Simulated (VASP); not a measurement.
A run of VASP 6.6.1 is set up as follows.

Contents of INCAR:

```
ALGO = Normal ; DIPOL = 0.5 0.5 0.500
EDIFF = 1E-6 ; ENCUT = 400
GGA = PE ; GGA_COMPAT = False
IDIPOL = 3 ; ISIF = 2
ISMEAR = 0 ; IVDW = 12
LASPH = True ; LCHARG = False
LDIPOL = True ; LREAL = False
LWAVE = False ; NBANDS = 19
NELM = 120 ; NELMDL = -8
PREC = Accurate ; SIGMA = 0.1
```

KPOINTS

```
k-points
0
Gamma
  6 6 1
```

Contents of POSCAR:

```
SrCl2
1.0
    3.9999912000      0.0000000000      0.0000000000
   -1.9999956000      3.4640939941      0.0000000000
    0.0000000000      0.0000000000     32.0000000000
Sr Cl
1 2
Direct
    0.0000000000      0.0000000000      0.5000000000
    0.3333333333      0.6666666667      0.5530099497
    0.6666666667      0.3333333333      0.4469900503
```

Potentials or basis: VASP PAW PBE potentials, release 64 (Sr_sv, Cl).

Launch:

```sh
$ cat potpaw_PBE.64/Sr_sv/POTCAR potpaw_PBE.64/Cl/POTCAR > POTCAR
$ mpirun -np 1 vasp_std > vasp.out
```

(1) Estimate the largest force.

(2) Estimate the band gap on the k mesh.

(3) Predict the dispersion energy per atom.

Results:

(1) 0.270 eV/Å.

(2) 5.32 eV (least direct gap 5.58 eV).

(3) -0.149 eV.

The PBE+D3(BJ) single point behind this (3 atoms in its input) took 3.6 min on one MPI rank of Intel Xeon 8481C. The host was shared with other jobs.
